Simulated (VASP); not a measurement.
# Cr (P6/mmm) in VASP: further runs

The runs below take Cr through single point, with BLYP.

Program: VASP 6.6.1. These are calculated values, not measurements. Logs are shortened: lines on timing, memory, paths and dates and some standing lists are left out, and cuts for length are marked.

## (1) The cell of the first run

The structure is hexagonal, space group P6/mmm (No. 191). Conventional cell: a = 4.402 Å, b = 4.402 Å, c = 2.366 Å, α = 90.00°, β = 90.00°, γ = 120.00°. Cr (site symmetry 6/mmm) has 14 Cr at 2.37 to 2.80 Å within 3.1 Å. Within 3.1 Å of Cr (site symmetry -6m2) lie 11 Cr at 2.37 to 2.80 Å.

This isn't the form of Cr at room conditions, which is bcc.

## (2) Single point, BLYP (13.24 Å³/atom)

Input file INCAR:

```
SYSTEM = Cr
PREC = Accurate ; ENCUT = 520
EDIFF = 1E-6 ; ISMEAR = -1
SIGMA = 0.1 ; LREAL = .FALSE.
LASPH = .TRUE. ; NELM = 60
ALGO = Normal ; ISIF = 2
LWAVE = .FALSE. ; LCHARG = .FALSE.
GGA = B5 ; ALDAX = 1.0
AGGAX = 1.0 ; AGGAC = 1.0
ALDAC = 0.0 ; NBANDS = 25
```

Input file KPOINTS:

```
Automatic mesh
0
G
  10 10 15
  0 0 0
```

Input file POSCAR:

```
Cr
1.0
    4.4019380967      0.0000000000      0.0000000000
   -2.2009690483      3.8121902176      0.0000000000
    0.0000000000      0.0000000000      2.3663324444
Cr
3
Direct
    1.0000000000      0.0000000000      0.0000000000
    0.3333333333      0.6666666667      0.5000000000
    0.6666666667      0.3333333333      0.5000000000
```

Potentials or basis: VASP PAW PBE potentials, release 64 (Cr_pv).

The run is started by

```sh
cat potpaw_PBE.64/Cr_pv/POTCAR > POTCAR
mpirun -np 1 vasp_std > vasp.out
```

OUTCAR:

```text
SYSTEM = Cr
   PREC = Accurate
   ENCUT = 520
   EDIFF = 1E-6
   ISMEAR = -1
   LREAL = .FALSE.
   LASPH = .TRUE.
   NELM = 60
   ISIF = 2
   GGA = B5

 ion  position               nearest neighbor table
   1  0.000  0.000  0.000-   2 2.80   3 2.80   2 2.80   3 2.80   2 2.80   2 2.80   3 2.80   3 2.80
                             3 2.80   3 2.80   2 2.80   2 2.80
   2  0.333  0.667  0.500-   3 2.54   3 2.54   3 2.54   1 2.80   1 2.80   1 2.80   1 2.80   1 2.80
                             1 2.80
   3  0.667  0.333  0.500-   2 2.54   2 2.54   2 2.54   1 2.80   1 2.80   1 2.80   1 2.80   1 2.80
                             1 2.80

  LATTYP: Found a hexagonal cell.
 ALAT       =     4.4019380967
 C/A-ratio  =     0.5375660431

  Lattice vectors:

 A1 = (   4.4019380967,   0.0000000000,   0.0000000000)
 A2 = (  -2.2009690483,   3.8121902176,   0.0000000000)
 A3 = (   0.0000000000,   0.0000000000,   2.3663324444)

Analysis of symmetry for initial positions (statically):
=====================================================================
 Subroutine PRICEL returns:
 Original cell was already a primitive cell.

 Routine SETGRP: Setting up the symmetry group for a
 hexagonal supercell.

 Subroutine GETGRP returns: Found 24 space group operations
 (whereof 24 operations were pure point group operations)
 out of a pool of 24 trial point group operations.

The static configuration has the point symmetry D_6h.

Analysis of symmetry for dynamics (positions and initial velocities):
=====================================================================
 Subroutine PRICEL returns:
 Original cell was already a primitive cell.

 Routine SETGRP: Setting up the symmetry group for a
 hexagonal supercell.

 Subroutine GETGRP returns: Found 24 space group operations
 (whereof 24 operations were pure point group operations)
 out of a pool of 24 trial point group operations.

The dynamic configuration has the point symmetry D_6h.

 Subroutine INISYM returns: Found 24 space group operations
 (whereof 24 operations are pure point group operations),
 and found     1 'primitive' translations

----------------------------------------------------------------------------------------

                                     Primitive cell

  volume of cell :      39.7095

  direct lattice vectors                    reciprocal lattice vectors
     4.401938097  0.000000000  0.000000000     0.227172663  0.131158198  0.000000000
    -2.200969048  3.812190218  0.000000000     0.000000000  0.262316396  0.000000000
     0.000000000  0.000000000  2.366332444     0.000000000  0.000000000  0.422594890

  length of vectors
     4.401938097  4.401938097  2.366332444     0.262316396  0.262316396  0.422594890

  position of ions in fractional coordinates (direct lattice)
     0.000000000  0.000000000  0.000000000
     0.333333333  0.666666667  0.500000000
     0.666666667  0.333333333  0.500000000

  ion indices of the primitive-cell ions
   primitive index   ion index
                 1           1
                 2           2
                 3           3

----------------------------------------------------------------------------------------

 KPOINTS: Automatic mesh

Automatic generation of k-mesh.
 Grid dimensions read from file:
 generate k-points for:   10   10   15

 Generating k-lattice:

  Cartesian coordinates                     Fractional coordinates (reciprocal lattice)
     0.022717266  0.013115820  0.000000000     0.100000000  0.000000000  0.000000000
     0.000000000  0.026231640  0.000000000     0.000000000  0.100000000  0.000000000
     0.000000000  0.000000000  0.028172993     0.000000000  0.000000000  0.066666667

  Length of vectors
     0.026231640  0.026231640  0.028172993

  Shift w.r.t. Gamma in fractional coordinates (k-lattice)
     0.000000000  0.000000000  0.000000000

 Subroutine IBZKPT returns following result:
 ===========================================

 Found    112 irreducible k-points:

 Following reciprocal coordinates:
            Coordinates               Weight
  0.000000  0.000000  0.000000      1.000000
  0.100000 -0.000000  0.000000      6.000000
  0.200000 -0.000000  0.000000      6.000000
  0.300000  0.000000  0.000000      6.000000
  0.400000  0.000000  0.000000      6.000000
  0.500000 -0.000000  0.000000      3.000000
[... 16 lines left out ...]
  0.300000  0.100000  0.066667     24.000000
  0.400000  0.100000  0.066667     24.000000
 [... further k-points ...]
   k-points           NKPTS =    112   k-points in BZ     NKDIM =    112   number of bands    NBANDS=     25
   number of dos      NEDOS =    301   number of ions     NIONS =      3
   total plane-waves  NPLWV =  23328
   dimension x,y,z NGX =    36 NGY =   36 NGZ =   18
   dimension x,y,z NGXF=    72 NGYF=   72 NGZF=   36
   ions per type =               3
   NGX,Y,Z   is equivalent  to a cutoff of  13.60, 13.60, 12.65 a.u.
   NGXF,Y,Z  is equivalent  to a cutoff of  27.19, 27.19, 25.29 a.u.
 SYSTEM =  Cr
   PREC   = accura    normal or accurate (medium, high low for compatibility)
   ISTART =      0    job   : 0-new  1-cont  2-samecut
   ICHARG =      2    charge: 1-file 2-atom 10-const
   ISPIN  =      1    spin polarized calculation?
   LNONCOLLINEAR =      F non collinear calculations
   LSORBIT =      F    spin-orbit coupling
   LASPH  =      T    aspherical Exc in radial PAW
   ENCUT  =  520.0 eV  38.22 Ry    6.18 a.u.   8.18  8.18  4.40*2*pi/ulx,y,z
   NELM   =     60;   NELMIN=  2; NELMDL= -5     # of ELM steps
   EDIFF  = 0.1E-05   stopping-criterion for ELM
   LREAL  =      F    real-space projection
   EDIFFG = 0.1E-04   stopping-criterion for IOM
   NSW    =      0    number of steps for IOM
   IBRION =     -1    ionic relax: 0-MD 1-quasi-New 2-CG
   NFREE  =      0    steps in history (QN), initial steepest desc. (CG)
   ISIF   =      2    stress and relaxation
   ISYM   =      2    0-nonsym 1-usesym 2-fastsym
   POTIM  = 0.5000    time-step for ionic-motion
   TEBEG  =    0.0;   TEEND  =   0.0 temperature during run
   PSTRESS=    0.0 pullay stress
   NELECT =      36.0000    total number of electrons
   NUPDOWN=      -1.0000    fix difference up-down
   EMIN   =  10.00;   EMAX   =-10.00  energy-range for DOS
   EFERMI =   0.00;   METHOD = LEGACY
   ISMEAR =    -1;   SIGMA  =   0.10  broadening in eV -4-tet -1-fermi 0-gaus
   EFERMI_NEDOS =   21; number of points for ismear=-14 and -15
   IALGO  =     38    algorithm
   IMIX   =      4    mixing-type and parameters
     AMIX     =   0.40;   BMIX     =  1.00
     AMIX_MAG =   1.60;   BMIX_MAG =  1.00
  volume/ion in A,a.u.               =      13.24        89.32
  Fermi-wavevector in a.u.,A,eV,Ry     =   1.584447  2.994170 34.157028  2.510471
  Thomas-Fermi vector in A             =   2.684063
   LORBIT       =      0    0 simple, 1 ext, 2 COOP (PROOUT), +10 PAW based schemes
   GGA     = B5    functional components
   LHFCALC =     F    Hartree Fock is set to
   AEXX    =    0.0000 exact exchange contribution
   IVDW    =     0    specifies the selected vdW correction
   LEPSILON=     F    determine dielectric tensor
   LRPA    =     F    only Hartree local field effects (RPA)
 non-spin polarized calculation
  energy-cutoff  :      520.00
  volume of cell :       39.71
 maximum number of plane-waves:      1095
 NGX is ok and might be reduce to    36
   NGX = 17   NGY = 17   NGZ =  9

 number of electron      36.0000021 magnetization

 Free energy of the ion-electron system (eV)
  ---------------------------------------------------
  ext. energy  EPLUGINS =         0.00000000
  ---------------------------------------------------
  free energy    TOTEN  =       -23.99022440 eV

  energy without entropy =      -23.81625123  energy(sigma->0) =      -23.90323781

 E-fermi :   9.5544     XC(G=0): -12.3065

 val. band max:        9.5535189950   @ k =   0.4000   0.1000   0.4667
 cond. band min:       9.5626133406   @ k =   0.1000   0.1000   0.4667
 fundamental gap:      0.0090943456
 Fermi energy:         9.5543511615

 k-point     1 :       0.0000    0.0000    0.0000
  band No.  band energies     occupation
      1     -33.4001      2.00000
      2     -33.4001      2.00000
      3     -33.3866      2.00000
      4     -33.3866      2.00000
      5     -33.0048      2.00000
      6     -33.0048      2.00000
[... 17 lines left out ...]
     24      11.8165      0.00000
     25      11.8165      0.00000

 k-point     2 :       0.1000   -0.0000    0.0000
  band No.  band energies     occupation
      1     -33.4422      2.00000
      2     -33.4350      2.00000
      3     -33.3423      2.00000
      4     -33.3369      2.00000
      5     -33.0201      2.00000
      6     -33.0069      2.00000
[... 17 lines left out ...]
     24      11.7581      0.00000
     25      11.8061      0.00000

 k-point     3 :       0.2000   -0.0000    0.0000
  band No.  band energies     occupation
      1     -33.4843      2.00000
      2     -33.4522      2.00000
      3     -33.2938      2.00000
      4     -33.2799      2.00000
      5     -33.0612      2.00000
      6     -33.0130      2.00000
[... 17 lines left out ...]
     24      11.5968      0.00000
     25      11.7745      0.00000

 k-point     4 :       0.3000    0.0000    0.0000
  band No.  band energies     occupation
      1     -33.5171      2.00000
      2     -33.4414      2.00000
      3     -33.2517      2.00000
      4     -33.2451      2.00000
      5     -33.1082      2.00000
      6     -33.0219      2.00000
[... 17 lines left out ...]
     24      11.3836      0.00000
     25      11.7207      0.00000
[... 477 lines left out ...]
 k-point    22 :       0.2000    0.1000    0.0667
  band No.  band energies     occupation
      1     -33.4873      2.00000
      2     -33.4557      2.00000
      3     -33.2683      2.00000
      4     -33.2421      2.00000
      5     -33.0930      2.00000
      6     -33.0143      2.00000
[... 17 lines left out ...]
     24      11.3324      0.00000
     25      11.6403      0.00000

 k-point    23 :       0.3000    0.1000    0.0667
  band No.  band energies     occupation
      1     -33.5111      2.00000
      2     -33.4308      2.00000
      3     -33.2651      2.00000
      4     -33.2103      2.00000
      5     -33.1233      2.00000
      6     -33.0213      2.00000
[... 17 lines left out ...]
     24      11.3636      0.00000
     25      11.5642      0.00000

 k-point    24 :       0.4000    0.1000    0.0667
  band No.  band energies     occupation
      1     -33.5237      2.00000
      2     -33.3857      2.00000
      3     -33.3095      2.00000
      4     -33.1953      2.00000
      5     -33.1220      2.00000
      6     -33.0263      2.00000
[... 17 lines left out ...]
     24      11.4695      0.00000
     25      11.5164      0.00000

 [... further k-points ...]
[... 5 lines left out ...]
  --------------------------------------------------------------------------------------
  -------------------------------------------------------------------------------------
  Total       -3.4101433     -3.4101433     -3.5911985     -0.0000000      0.0000000      0.0000000
  in kB     -137.5906601   -137.5906601   -144.8957834     -0.0000000      0.0000000      0.0000000
  external PRESSURE =    -140.0257012 kB  Pullay stress =       0.0000000 kB

 VOLUME and BASIS-vectors are now :
 -----------------------------------------------------------------------------
  energy-cutoff  :      520.00
  volume of cell :       39.71
      direct lattice vectors                 reciprocal lattice vectors
     4.401938097  0.000000000  0.000000000     0.227172663  0.131158198  0.000000000
    -2.200969048  3.812190218  0.000000000     0.000000000  0.262316396  0.000000000
     0.000000000  0.000000000  2.366332444     0.000000000  0.000000000  0.422594890

 POSITION                                       TOTAL-FORCE (eV/Angst)
 -----------------------------------------------------------------------------------
      0.00000      0.00000      0.00000        -0.000000      0.000000     -0.000000
     -0.00000      2.54146      1.18317        -0.000000      0.000000      0.000000
      2.20097      1.27073      1.18317         0.000000     -0.000000     -0.000000
 -----------------------------------------------------------------------------------
    total drift:                                0.000000      0.000000     -0.000000

  FREE ENERGIE OF THE ION-ELECTRON SYSTEM (eV)
  ---------------------------------------------------
  free  energy   TOTEN  =       -23.9902243996 eV

  energy  without entropy=      -23.8162512255  energy(sigma->0) =      -23.90323781
```

It took 67 s on 1 thread of Intel Xeon 6975P-C (Granite Rapids), shared host; peak memory 0.21 GiB.

What came out:

- Free energy: -23.9902 eV
- Pressure: -14.0 GPa
- Band gap on the k mesh: zero (bands 18 and 19 overlap by 0.80 eV)

Levels at points of the mesh, in eV from the Fermi level:
```tsv
k point	band 15	band 16	band 17	band 18	band 19	band 20	band 21	band 22
(0.00, 0.00, 0.00)	-1.75	-1.75	-1.67	-0.30	-0.30	1.17	1.17	1.23
(0.50, 0.00, 0.00)	-1.66	-1.62	-1.36	0.50	0.71	1.10	1.28	1.34
```

Caveat: the cell stands under tension; the PAW data sets were made with another functional, which shifts forces and pressure a little; the run has no spin polarisation.

[end of part 1 of 2]
